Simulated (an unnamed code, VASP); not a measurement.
One calculation of GeW3, two programs

```
CELL_PARAMETERS angstrom
4.64528 0.00000 0.00000
0.00000 4.64528 0.00000
0.00000 0.00000 4.64528
ATOMIC_POSITIONS crystal
Ge 0.00000 0.00000 0.00000
W 0.50000 0.00000 0.00000
W 0.00000 0.50000 0.00000
W 0.00000 0.00000 0.50000
```

Alike in both runs: task relaxation of cell and atoms; functional PBE; k mesh 10 × 10 × 10; occupations gaussian, width 0.1 eV; no spin polarisation.

```csv
,VASP,unnamed code
version,VASP 6.6.1,unnamed code
potentials or method,"VASP PAW PBE potentials, release 64 (Ge_d, W_sv)","scalar-relativistic, plane waves, PAW"
plane-wave cutoff (eV),500,420
valence electrons in the cell,56,56
```

```csv
,VASP,unnamed code,unnamed code less VASP
"gap on the k mesh at the Fermi level, each at its own relaxed structure (eV)",none,none,-
relaxed volume (Å³/atom),25.06,25.02,-0.040
relaxed length of the cell vector where the two differ most in proportion (Å),4.645,4.643,-0.0025
```

A gap of «none» marks a metal or a gap that the smearing closes.

Spin-orbit coupling is off throughout. Noted on VASP's run: the relaxation stopped at its first step, so nothing moved.

Run times:

- unnamed code: 53 s of wall time on 1 thread of an Intel Xeon Platinum 8259CL (Skylake/Cascade Lake), started by `dft run input.yaml --threads 1 --pin off --max-ram 2560MiB --backend cpu --events-out ev --progress --plain --runs-dir out`.

Each run was timed once on a host shared with other jobs, which can slow it. The unnamed code's time covers its whole relaxation, of 4 steps. The unnamed code was a development build.
